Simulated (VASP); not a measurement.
# Cr2O (antifluorite type) (Fm-3m) in VASP: notebook, part 2 of 2

VASP 6.6.1. The steps go on from the part before.

## (4) Single point, PBE

This run uses another cell than the first one, of 10.15 Å³/atom.

Contents of INCAR:

```
SYSTEM = Cr2O
PREC = Accurate
ENCUT = 600
EDIFF = 1E-6
ISMEAR = -1
SIGMA = 0.06122561905347299
LREAL = .FALSE.
LASPH = .TRUE.
NELM = 120
ALGO = Normal
ISIF = 2
LWAVE = .FALSE.
LCHARG = .FALSE.
GGA = PE
NBANDS = 22
GGA_COMPAT = .FALSE.
```

Contents of KPOINTS:

```
regular mesh
0
G
  19 19 19
  0 0 0
```

Contents of POSCAR:

```
Cr2O
1.0
    0.0000000000      2.4782370334      2.4782370334
    2.4782370334      0.0000000000      2.4782370334
    2.4782370334      2.4782370334      0.0000000000
Cr O
2 1
Direct
    0.2500000000      0.2500000000      0.2500000000
    0.7500000000      0.7500000000      0.7500000000
    0.0000000000      0.0000000000      0.0000000000
```

Potentials or basis: VASP PAW PBE potentials, release 64 (Cr_pv, O).

On the command line:

```console
$ cat potpaw_PBE.64/Cr_pv/POTCAR potpaw_PBE.64/O/POTCAR > POTCAR
$ mpirun -np 1 vasp_std > vasp.out
```

OUTCAR:

```text
SYSTEM = Cr2O
   PREC = Accurate
   ENCUT = 600
   EDIFF = 1E-6
   ISMEAR = -1
   LREAL = .FALSE.
   LASPH = .TRUE.
   NELM = 120
   ISIF = 2
   GGA = PE

 ion  position               nearest neighbor table
   1  0.250  0.250  0.250-   3 2.15   3 2.15   3 2.15   3 2.15   2 2.48   2 2.48   2 2.48   2 2.48
                             2 2.48   2 2.48
   2  0.750  0.750  0.750-   3 2.15   3 2.15   3 2.15   3 2.15   1 2.48   1 2.48   1 2.48   1 2.48
                             1 2.48   1 2.48
   3  0.000  0.000  0.000-   2 2.15   2 2.15   2 2.15   1 2.15   2 2.15   1 2.15   1 2.15   1 2.15

  LATTYP: Found a face centered cubic cell.
 ALAT       =     4.9564740668

  Lattice vectors:

 A1 = (   0.0000000000,   2.4782370334,   2.4782370334)
 A2 = (   2.4782370334,   0.0000000000,   2.4782370334)
 A3 = (   2.4782370334,   2.4782370334,   0.0000000000)

Analysis of symmetry for initial positions (statically):
=====================================================================
 Subroutine PRICEL returns:
 Original cell was already a primitive cell.

 Routine SETGRP: Setting up the symmetry group for a
 face centered cubic supercell.

 Subroutine GETGRP returns: Found 48 space group operations
 (whereof 48 operations were pure point group operations)
 out of a pool of 48 trial point group operations.

The static configuration has the point symmetry O_h .

Analysis of symmetry for dynamics (positions and initial velocities):
=====================================================================
 Subroutine PRICEL returns:
 Original cell was already a primitive cell.

 Routine SETGRP: Setting up the symmetry group for a
 face centered cubic supercell.

 Subroutine GETGRP returns: Found 48 space group operations
 (whereof 48 operations were pure point group operations)
 out of a pool of 48 trial point group operations.

The dynamic configuration has the point symmetry O_h .

 Subroutine INISYM returns: Found 48 space group operations
[... 115 lines left out ...]
   EFERMI_NEDOS =   21; number of points for ismear=-14 and -15
   IALGO  =     38    algorithm
   IMIX   =      4    mixing-type and parameters
     AMIX     =   0.40;   BMIX     =  1.00
     AMIX_MAG =   1.60;   BMIX_MAG =  1.00
  volume/ion in A,a.u.               =      10.15        68.48
  Fermi-wavevector in a.u.,A,eV,Ry     =   1.629155  3.078657 36.111849  2.654146
  Thomas-Fermi vector in A             =   2.721668
   LORBIT       =      0    0 simple, 1 ext, 2 COOP (PROOUT), +10 PAW based schemes
   GGA     = PE    functional components
   LHFCALC =     F    Hartree Fock is set to
   AEXX    =    0.0000 exact exchange contribution
   IVDW    =     0    specifies the selected vdW correction
   LEPSILON=     F    determine dielectric tensor
   LRPA    =     F    only Hartree local field effects (RPA)
 non-spin polarized calculation
  energy-cutoff  :      600.00
  volume of cell :       30.44
 maximum number of plane-waves:      1027
   NGX = 13   NGY = 13   NGZ = 13

 number of electron      29.9999992 magnetization

 Free energy of the ion-electron system (eV)
  ---------------------------------------------------
  ext. energy  EPLUGINS =         0.00000000
  ---------------------------------------------------
  free energy    TOTEN  =       -23.10800846 eV

  energy without entropy =      -23.05106621  energy(sigma->0) =      -23.07953733

 E-fermi :  10.7167     XC(G=0): -13.1942

 val. band max:       10.7166581355   @ k =  -0.4737   0.4737   0.0526
 cond. band min:      10.7181725282   @ k =  -0.1579   0.2105   0.0526
 fundamental gap:      0.0015143927
 Fermi energy:        10.7166837433

 k-point     1 :       0.0000    0.0000    0.0000
  band No.  band energies     occupation
      1     -32.8225      2.00000
      2     -32.8225      2.00000
      3     -32.8225      2.00000
      4     -32.3523      2.00000
      5     -32.3523      2.00000
      6     -32.3523      2.00000
[... 589 lines left out ...]
     21      12.5953      0.00000
     22      17.2090      0.00000

 [... further k-points ...]

------------------------ aborting loop because EDIFF is reached ----------------------------------------

  FORCE on cell =-STRESS in cart. coord.  units (eV):
  Direction    XX          YY          ZZ          XY          YZ          ZX
  --------------------------------------------------------------------------------------
  -------------------------------------------------------------------------------------
  Total        0.0134688      0.0134688      0.0134688      0.0000000      0.0000000      0.0000000
  in kB        0.7088912      0.7088912      0.7088912      0.0000000      0.0000000      0.0000000
  external PRESSURE =       0.7088912 kB  Pullay stress =       0.0000000 kB

 VOLUME and BASIS-vectors are now :
 -----------------------------------------------------------------------------
  energy-cutoff  :      600.00
  volume of cell :       30.44
      direct lattice vectors                 reciprocal lattice vectors
     0.000000000  2.478237033  2.478237033    -0.201756326  0.201756326  0.201756326
     2.478237033  0.000000000  2.478237033     0.201756326 -0.201756326  0.201756326
     2.478237033  2.478237033  0.000000000     0.201756326  0.201756326 -0.201756326

 POSITION                                       TOTAL-FORCE (eV/Angst)
 -----------------------------------------------------------------------------------
      1.23912      1.23912      1.23912         0.000000      0.000000     -0.000000
      3.71736      3.71736      3.71736        -0.000000     -0.000000     -0.000000
      0.00000      0.00000      0.00000         0.000000     -0.000000      0.000000
 -----------------------------------------------------------------------------------
    total drift:                                0.000000      0.000000      0.000000

  FREE ENERGIE OF THE ION-ELECTRON SYSTEM (eV)
  ---------------------------------------------------
  free  energy   TOTEN  =       -23.1080084582 eV

  energy  without entropy=      -23.0510662071  energy(sigma->0) =      -23.07953733
```

stdout:

```text
POSCAR found type information on POSCAR CrO
 POSCAR found :  2 types and       3 ions
 scaLAPACK will be used
 LDA part: xc-table for (Slater+PW92), standard interpolation
 POSCAR, INCAR and KPOINTS ok, starting setup
 FFT: planning ... GRIDC
 FFT: planning ... GRID_SOFT
 FFT: planning ... GRID
 WAVECAR not read
 entering main loop
```

It took 74 s on 1 thread of Intel Xeon 6975P-C (Granite Rapids), shared host; peak memory 0.28 GiB.

What came out:

| Item | Value |
| --- | --- |
| Free energy | -23.1080 eV |
| Pressure | 0.1 GPa |
| Band gap on the k mesh | zero (bands 15 and 16 overlap by 1.05 eV) |

Levels at points of the mesh, in eV from the Fermi level:
```tsv
k point	band 13	band 14	band 15	band 16	band 17	band 18
(0.00, 0.00, 0.00)	-3.33	0.71	0.71	0.71	1.39	1.39
```

Caveat: the run has no spin polarisation.

## (5) Overview

```tsv
cell	gap on the mesh (eV)	pressure (GPa)
a = 3.457 Å, angles 60.0°, 3 atoms	none	9.3
a = 3.481 Å, angles 60.0°, 3 atoms	none	4.4
a = 3.505 Å, angles 60.0°, 3 atoms	none	0.1
```

Alike in all rows: task single point; level PBE; potentials or basis VASP PAW PBE potentials, release 64 (Cr_pv, O); no spin polarisation; k mesh 19 × 19 × 19; cutoff (eV) 600; smearing fermi-dirac 0.0612256 eV.

Caveats: the run has no spin polarisation; the cell stands under pressure (at least some runs).

Absolute energies hang on the potentials; compare differences alone.
